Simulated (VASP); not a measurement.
Here is a VASP 6.6.1 calculation.

The input INCAR:

```
PREC = Accurate ; ENCUT = 500
EDIFF = 1E-6 ; ISMEAR = -1
SIGMA = 0.15 ; LREAL = F
LASPH = T ; NELM = 120
ALGO = Normal ; ISIF = 2
LWAVE = F ; LCHARG = F
NBANDS = 13 ; GGA_COMPAT = F
```

Contents of KPOINTS:

```
regular mesh
0
Gamma
  12 12 12
```

POSCAR

```
Pb
1.0
    0.0000000000      2.4436766824      2.4436766824
    2.4436766824      0.0000000000      2.4436766824
    2.4436766824      2.4436766824      0.0000000000
Pb
1
Direct
    0.0000000000      0.0000000000      0.0000000000
```

Potentials or basis: VASP PAW LDA potentials, release 64 (Pb_d).

The run is started by

```sh
$ cat potpaw_LDA.64/Pb_d/POTCAR > POTCAR
$ mpirun -np 1 vasp_std > vasp.out
```

Predict the pressure.

0.0 GPa.

What does it give for the band gap on the k mesh?

Zero (bands 7 and 8 overlap by 9.28 eV).

Caveat: spin-orbit coupling is left out, which moves the levels of the heavy elements.

The LDA single point behind this took 17 s of wall time on one MPI rank of Intel Xeon (Emerald Rapids). The host was shared, so the time is rough.
